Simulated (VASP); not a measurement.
# MgTeW3O12 (P1) in VASP: electric field gradients with PBE

Aim: the electric field gradients of MgTeW3O12 with PBE.

All numbers are computed with VASP 6.6.1; they aren't measurements. Logs are shortened: lines on timing, memory, paths and dates and some standing lists are left out, and cuts for length are marked.

## 1. The cell of the first run

The typed cell holds 17 atoms: a = 5.197 Å, b = 5.741 Å, c = 7.837 Å, α = 82.90°, β = 89.42°, γ = 89.61°.

## 2. Electric field gradients, PBE

INCAR

```
ALGO = Normal
EDIFF = 1E-8
ENCUT = 520
GGA = PE
ISIF = 2
ISMEAR = -1
ISYM = 0
LASPH = T
LCHARG = F
LEFG = T
LREAL = Auto
LWAVE = F
NBANDS = 75
NELM = 80
PREC = Accurate
SIGMA = 0.15
```

KPOINTS

```
k-points
0
Gamma
  5 4 3
```

POSCAR

```
MgTeW3O12
1.0
    5.1969242714      0.0000000000      0.0000000000
    0.0393007097      5.7413327416      0.0000000000
    0.0798124231      0.9683725022      7.7764206333
Mg Te W O
1 1 3 12
Direct
    0.4923454100      0.1142409200      0.3001214800
    0.5110367800      0.5396774600      0.5268863700
    0.0022526200      0.9991761100      0.5344559100
    0.4999762000      0.5473712500      0.0005358200
    0.9914491100      0.0354680400      0.0128227200
    0.6865198400      0.1356240300      0.5337079400
    0.8608879400      0.9873512900      0.2358739300
    0.7273204800      0.7902301600      0.9518750100
    0.8458861400      0.6810509000      0.5550028700
    0.2224392900      0.7325778900      0.0505072600
    0.5997907400      0.4527460500      0.2229950500
    0.3904893700      0.5321675300      0.7641827500
    0.7844488600      0.2886707600      0.9421249200
    0.1803159500      0.2495015100      0.4240836200
    0.2873635300      0.2031158100      0.0589399500
    0.0952909800      0.0159780900      0.7582237500
    0.3221867500      0.8242941900      0.4396036400
```

Potentials or basis: VASP PAW PBE potentials, release 64 (Mg, Te, W_sv, O).

Run with:

```sh
$ cat potpaw_PBE.64/Mg/POTCAR potpaw_PBE.64/Te/POTCAR potpaw_PBE.64/W_sv/POTCAR potpaw_PBE.64/O/POTCAR > POTCAR
$ mpirun -np 1 vasp_std > vasp.out
```

OUTCAR:

```text
EDIFF = 1E-8
   ENCUT = 520
   GGA = PE
   ISIF = 2
   ISMEAR = -1
   ISYM = 0
   LASPH = T
   LREAL = Auto
   NELM = 80
   PREC = Accurate

 ion  position               nearest neighbor table
   1  0.492  0.114  0.300-  11 2.04  17 2.07  14 2.08   6 2.12   7 2.12  15 2.18   3 3.15   2 3.20
                             4 3.20   3 3.26   5 3.48   5 3.53   2 3.55
   2  0.511  0.540  0.527-   9 1.95  12 1.95  17 1.95   6 2.48  11 2.53  14 2.60   1 3.20   1 3.55

   3  0.002  0.999  0.534-   6 1.81  14 1.83  16 1.84   9 1.99  17 2.11   7 2.47   1 3.15   1 3.26

   4  0.500  0.547  0.001-   8 1.84  11 1.84  10 1.85  12 1.96  13 2.17  15 2.27   1 3.20
   5  0.991  0.035  0.013-  13 1.84   7 1.86  15 1.88   8 2.07  16 2.08  10 2.10   1 3.48   1 3.53

   6  0.687  0.136  0.534-   3 1.81   1 2.12   2 2.48
   7  0.861  0.987  0.236-   5 1.86   1 2.12   3 2.47
   8  0.727  0.790  0.952-   4 1.84   5 2.07
   9  0.846  0.681  0.555-   2 1.95   3 1.99
  10  0.222  0.733  0.051-   4 1.85   5 2.10
  11  0.600  0.453  0.223-   4 1.84   1 2.04   2 2.53
  12  0.390  0.532  0.764-   2 1.95   4 1.96
  13  0.784  0.289  0.942-   5 1.84   4 2.17
  14  0.180  0.250  0.424-   3 1.83   1 2.08   2 2.60
  15  0.287  0.203  0.059-   5 1.88   1 2.18   4 2.27
  16  0.095  0.016  0.758-   3 1.84   5 2.08
  17  0.322  0.824  0.440-   2 1.95   1 2.07   3 2.11

IMPORTANT INFORMATION: All symmetrisations will be switched off!
NOSYMM: (Re-)initialisation of all symmetry stuff for point group C_1.

----------------------------------------------------------------------------------------

                                     Primitive cell

  volume of cell :     232.0272

  direct lattice vectors                    reciprocal lattice vectors
     5.196924271  0.000000000  0.000000000     0.192421507 -0.001317168 -0.001810874
     0.039300710  5.741332742  0.000000000     0.000000000  0.174175587 -0.021689522
     0.079812423  0.968372502  7.776420633     0.000000000  0.000000000  0.128593867

  length of vectors
     5.196924271  5.741467251  7.836889255     0.192434536  0.175520855  0.128593867

  position of ions in fractional coordinates (direct lattice)
     0.492345410  0.114240920  0.300121480
     0.511036780  0.539677460  0.526886370
     0.002252620  0.999176110  0.534455910
     0.499976200  0.547371250  0.000535820
     0.991449110  0.035468040  0.012822720
     0.686519840  0.135624030  0.533707940
[... 9 lines left out ...]
     0.095290980  0.015978090  0.758223750
     0.322186750  0.824294190  0.439603640

  ion indices of the primitive-cell ions
   primitive index   ion index
                 1           1
                 2           2
                 3           3
                 4           4
                 5           5
                 6           6
[... 9 lines left out ...]
                16          16
                17          17

----------------------------------------------------------------------------------------

 KPOINTS: k-points

Automatic generation of k-mesh.
 Grid dimensions read from file:
 generate k-points for:    5    4    3

 Generating k-lattice:

  Cartesian coordinates                     Fractional coordinates (reciprocal lattice)
     0.038484301 -0.000263434 -0.000362175     0.200000000 -0.000000000  0.000000000
     0.000000000  0.043543897 -0.005422381     0.000000000  0.250000000  0.000000000
     0.000000000  0.000000000  0.042864622     0.000000000  0.000000000  0.333333333

  Length of vectors
     0.038486907  0.043880214  0.042864622

  Shift w.r.t. Gamma in fractional coordinates (k-lattice)
     0.000000000  0.000000000  0.000000000

 Subroutine IBZKPT returns following result:
 ===========================================

 Found     31 irreducible k-points:

 Following reciprocal coordinates:
            Coordinates               Weight
  0.000000  0.000000  0.000000      1.000000
  0.200000  0.000000  0.000000      2.000000
  0.400000 -0.000000  0.000000      2.000000
  0.000000  0.250000 -0.000000      2.000000
  0.200000  0.250000 -0.000000      2.000000
  0.400000  0.250000  0.000000      2.000000
[... 16 lines left out ...]
  0.200000  0.500000  0.333333      2.000000
  0.400000  0.500000  0.333333      2.000000
 [... further k-points ...]
   k-points           NKPTS =     31   k-points in BZ     NKDIM =     31   number of bands    NBANDS=     75
   number of dos      NEDOS =    301   number of ions     NIONS =     17
   total plane-waves  NPLWV = 115200
   dimension x,y,z NGX =    40 NGY =   48 NGZ =   60
   dimension x,y,z NGXF=    80 NGYF=   96 NGZF=  120
   ions per type =               1   1   3  12
   NGX,Y,Z   is equivalent  to a cutoff of  12.80, 13.90, 12.73 a.u.
   NGXF,Y,Z  is equivalent  to a cutoff of  25.59, 27.80, 25.46 a.u.
 SYSTEM =  unknown system
   PREC   = accura    normal or accurate (medium, high low for compatibility)
   ISTART =      0    job   : 0-new  1-cont  2-samecut
   ICHARG =      2    charge: 1-file 2-atom 10-const
   ISPIN  =      1    spin polarized calculation?
   LNONCOLLINEAR =      F non collinear calculations
   LSORBIT =      F    spin-orbit coupling
   LASPH  =      T    aspherical Exc in radial PAW
   ENCUT  =  520.0 eV  38.22 Ry    6.18 a.u.   9.66 10.68 14.57*2*pi/ulx,y,z
   NELM   =     80;   NELMIN=  2; NELMDL= -5     # of ELM steps
   EDIFF  = 0.1E-07   stopping-criterion for ELM
   LREAL  =      T    real-space projection
   EDIFFG = 0.1E-06   stopping-criterion for IOM
   NSW    =      0    number of steps for IOM
   IBRION =     -1    ionic relax: 0-MD 1-quasi-New 2-CG
   NFREE  =      0    steps in history (QN), initial steepest desc. (CG)
   ISIF   =      2    stress and relaxation
   ISYM   =      0    0-nonsym 1-usesym 2-fastsym
   POTIM  = 0.5000    time-step for ionic-motion
   TEBEG  =    0.0;   TEEND  =   0.0 temperature during run
   PSTRESS=    0.0 pullay stress
   NELECT =     122.0000    total number of electrons
   NUPDOWN=      -1.0000    fix difference up-down
   EMIN   =  10.00;   EMAX   =-10.00  energy-range for DOS
   EFERMI =   0.00;   METHOD = LEGACY
   ISMEAR =    -1;   SIGMA  =   0.15  broadening in eV -4-tet -1-fermi 0-gaus
   EFERMI_NEDOS =   21; number of points for ismear=-14 and -15
   IALGO  =     38    algorithm
   IMIX   =      4    mixing-type and parameters
     AMIX     =   0.40;   BMIX     =  1.00
     AMIX_MAG =   1.60;   BMIX_MAG =  1.00
  volume/ion in A,a.u.               =      13.65        92.11
  Fermi-wavevector in a.u.,A,eV,Ry     =   1.321342  2.496974 23.755011  1.745944
  Thomas-Fermi vector in A             =   2.451103
   LORBIT       =      0    0 simple, 1 ext, 2 COOP (PROOUT), +10 PAW based schemes
   GGA     = PE    functional components
   LHFCALC =     F    Hartree Fock is set to
   AEXX    =    0.0000 exact exchange contribution
   IVDW    =     0    specifies the selected vdW correction
   LEPSILON=     F    determine dielectric tensor
   LRPA    =     F    only Hartree local field effects (RPA)
 non-spin polarized calculation
  energy-cutoff  :      520.00
  volume of cell :      232.03
 maximum number of plane-waves:      6273
   NGX = 19   NGY = 21   NGZ = 29

 number of electron     122.0000016 magnetization

 Free energy of the ion-electron system (eV)
  ---------------------------------------------------
  ext. energy  EPLUGINS =         0.00000000
  ---------------------------------------------------
  free energy    TOTEN  =      -136.52877376 eV

  energy without entropy =     -136.52419496  energy(sigma->0) =     -136.52648436

 E-fermi :   3.4937     XC(G=0):  -9.9425

 val. band max:        2.5763160151   @ k =   0.2000   0.2500   0.3333
 cond. band min:       4.2437502406   @ k =   0.0000   0.0000   0.0000
 fundamental gap:      1.6674342255
 Fermi energy:         3.4937387057

 k-point     1 :       0.0000    0.0000    0.0000
  band No.  band energies     occupation
      1     -72.7004      2.00000
      2     -72.5443      2.00000
      3     -72.2377      2.00000
      4     -36.9024      2.00000
      5     -36.8561      2.00000
      6     -36.8261      2.00000
[... 65 lines left out ...]
     72       7.8326      0.00000
     73       7.9664      0.00000

 k-point     2 :       0.2000    0.0000    0.0000
  band No.  band energies     occupation
      1     -72.7004      2.00000
      2     -72.5443      2.00000
      3     -72.2377      2.00000
      4     -36.9015      2.00000
      5     -36.8545      2.00000
      6     -36.8246      2.00000
[... 65 lines left out ...]
     72       7.8287      0.00000
     73       8.0541      0.00000

 k-point     3 :       0.4000   -0.0000    0.0000
  band No.  band energies     occupation
      1     -72.7004      2.00000
      2     -72.5443      2.00000
      3     -72.2377      2.00000
      4     -36.9000      2.00000
      5     -36.8518      2.00000
      6     -36.8215      2.00000
[... 1585 lines left out ...]
     72       7.7477      0.00000
     73       8.1803      0.00000

 k-point    24 :       0.4000    0.5000    0.3333
  band No.  band energies     occupation
      1     -72.7004      2.00000
      2     -72.5443      2.00000
      3     -72.2377      2.00000
      4     -36.9029      2.00000
      5     -36.8566      2.00000
      6     -36.8262      2.00000
[... 65 lines left out ...]
     72       7.9771      0.00000
     73       8.1130      0.00000

 [... further k-points ...]

 [bands above 73 left out]

------------------------ aborting loop because EDIFF is reached ----------------------------------------

  FORCE on cell =-STRESS in cart. coord.  units (eV):
  Direction    XX          YY          ZZ          XY          YZ          ZX
  --------------------------------------------------------------------------------------
  -------------------------------------------------------------------------------------
  Total       -5.8693228     -4.7605214     -5.6098155     -0.1040780      0.6798984     -0.0194768
  in kB      -40.5284253    -32.8720099    -38.7364940     -0.7186721      4.6947857     -0.1344897
  external PRESSURE =     -37.3789764 kB  Pullay stress =       0.0000000 kB

 VOLUME and BASIS-vectors are now :
 -----------------------------------------------------------------------------
  energy-cutoff  :      520.00
  volume of cell :      232.03
      direct lattice vectors                 reciprocal lattice vectors
     5.196924271  0.000000000  0.000000000     0.192421507 -0.001317168 -0.001810874
     0.039300710  5.741332742  0.000000000     0.000000000  0.174175587 -0.021689522
     0.079812423  0.968372502  7.776420633     0.000000000  0.000000000  0.128593867

 POSITION                                       TOTAL-FORCE (eV/Angst)
 -----------------------------------------------------------------------------------
      2.58712      0.94652      2.33387        -0.019834     -0.043100     -0.018702
      2.71908      3.60869      4.09729         0.001521      0.110825      0.059625
      0.09363      6.25415      4.15615        -0.166862      0.732188      0.752995
      2.61989      3.14316      0.00417         0.015620      1.201601      0.197397
      5.15490      0.21605      0.09971        -0.159730      1.009091      0.551263
      3.61572      1.29549      4.15034         0.702637     -0.396229     -0.058955
[... 9 lines left out ...]
      0.55636      0.82598      5.89627        -0.295770     -0.153148     -0.745186
      1.74186      5.15825      3.41854        -0.068315      0.063111      0.003898
 -----------------------------------------------------------------------------------
    total drift:                                0.003293      0.000438     -0.008902

  FREE ENERGIE OF THE ION-ELECTRON SYSTEM (eV)
  ---------------------------------------------------
  free  energy   TOTEN  =      -136.5287737572 eV

  energy  without entropy=     -136.5241949628  energy(sigma->0) =     -136.52648436

 Electric field gradients (V/A^2)
---------------------------------------------------------------------
 ion       V_xx      V_yy      V_zz      V_xy      V_xz      V_yz
---------------------------------------------------------------------
   1      -1.334    -1.957     3.290    -0.249     4.675     7.676
   2     123.556  -188.495    64.939   -31.580   -36.213  -131.927
   3    -141.860  -129.377   271.237   -99.466   139.657   108.331
   4     133.858   164.107  -297.964    71.143  -149.229    14.944
   5      -1.219    -3.123     4.342    23.626    25.381    -4.417
   6     -12.602    16.367    -3.765   -14.788    -6.327    16.901
[... 9 lines left out ...]
  16     -21.249   -24.227    45.475    -7.979     0.515     7.396
  17      14.803    15.394   -30.197   -72.928     4.780   -41.493
---------------------------------------------------------------------

 Electric field gradients after diagonalization (V/A^2)
 (convention: |V_zz| > |V_xx| > |V_yy|)
----------------------------------------------------------------------
 ion       V_xx      V_yy      V_zz     asymmetry (V_yy - V_xx)/ V_zz
----------------------------------------------------------------------
   1      -8.732    -1.279    10.011       0.744
   2     145.990   103.741  -249.731       0.169
   3    -290.506   -36.555   327.061       0.776
   4     237.196   109.817  -347.013       0.367
   5      32.605     4.665   -37.270       0.750
   6     -18.888   -12.855    31.743       0.190
[... 9 lines left out ...]
  16     -31.333   -14.920    46.253       0.355
  17     -75.254   -21.530    96.784       0.555
----------------------------------------------------------------------

           NMR quadrupolar parameters

 Cq : quadrupolar parameter    Cq=e*Q*V_zz/h
 eta: asymmetry parameters     (V_yy - V_xx)/ V_zz
 Q  : nuclear electric quadrupole moment in mb (millibarn)
----------------------------------------------------------------------
 ion       Cq(MHz)       eta       Q (mb)
----------------------------------------------------------------------
   1       0.024       0.744       1.000
   2      -0.604       0.169       1.000
   3       0.791       0.776       1.000
   4      -0.839       0.367       1.000
   5      -0.090       0.750       1.000
   6       0.077       0.190       1.000
[... 9 lines left out ...]
  16       0.112       0.355       1.000
  17       0.234       0.555       1.000
----------------------------------------------------------------------
```

Run time: 17 min. Hardware: 1 thread of Intel Xeon Platinum 8375C at 2.90GHz (Ice Lake), shared host; peak memory 0.54 GiB.

Results:

| Item | Value |
| --- | --- |
| Free energy | -136.5288 eV |
| Pressure | -3.7 GPa |
| Largest force | 1.218 eV/Å |
| Band gap on the k mesh | 1.67 eV (least direct gap 1.78 eV) |
| Largest electric field gradient by atom | Mg +10.0; Te -249.7; W +327.1, -347.0, -37.3; O +31.7, +33.2, +43.8, +103.6, +40.7, +36.3, +94.7, +33.8, +42.3, +40.6, +46.3, +96.8 V/Å² |

Forces in eV/Å, atoms in the order of the input:
```
Mg  -0.020 -0.043 -0.019
Te   0.002  0.111  0.060
W   -0.167  0.732  0.753
W    0.016  1.202  0.197
W   -0.160  1.009  0.551
O    0.703 -0.396 -0.059
O    0.217  0.000 -0.794
O   -0.467 -0.614  0.226
O    0.134  0.254 -0.077
O    0.581 -0.453 -0.220
O   -0.174  0.017 -0.640
O    0.114  0.002  0.375
O    0.497 -0.700  0.264
O   -0.342 -0.591  0.252
O   -0.569 -0.438 -0.129
O   -0.296 -0.153 -0.745
O   -0.068  0.063  0.004
```

Stress tensor (GPa, compression positive):
```
-4.05 -0.07 -0.01
-0.07 -3.29  0.47
-0.01  0.47 -3.87
```

Levels at points of the mesh, in eV from the valence-band top:
| k point | band 59 | band 60 | band 61 | band 62 | band 63 | band 64 |
| --- | --- | --- | --- | --- | --- | --- |
| (0.00, 0.00, 0.00) | -0.93 | -0.80 | -0.31 | 1.67 | 2.26 | 2.48 |
| (0.00, 0.50, 0.00) | -1.05 | -1.02 | -0.11 | 2.50 | 2.64 | 2.68 |

Electric field gradients, principal values (V/Å²):
```
atom    least    middle  greatest (by size)
1 Mg   -1.279    -8.732              10.011
2 Te  103.741   145.990            -249.731
 3 W  -36.555  -290.506             327.061
 4 W  109.817   237.196            -347.013
 5 W    4.665    32.605             -37.270
 6 O  -12.855   -18.888              31.743
 7 O   -6.085   -27.123              33.207
 8 O  -12.552   -31.254              43.806
 9 O  -29.066   -74.530             103.596
10 O   -9.834   -30.824              40.658
11 O   -8.276   -28.060              36.336
12 O  -33.983   -60.759              94.742
13 O   -0.256   -33.563              33.819
14 O  -19.894   -22.390              42.283
15 O  -10.349   -30.224              40.574
16 O  -14.920   -31.333              46.253
17 O  -21.530   -75.254              96.784
```

Caveat: the cell stands under tension; without QUAD_EFG the Cq values of the log hold for a quadrupole moment of 1 mb, not for the nuclei; spin-orbit coupling is left out, which moves the levels of the heavy elements; forces of over 1 eV/Å act on the atoms, so gaps and moduli don't describe the material at rest.
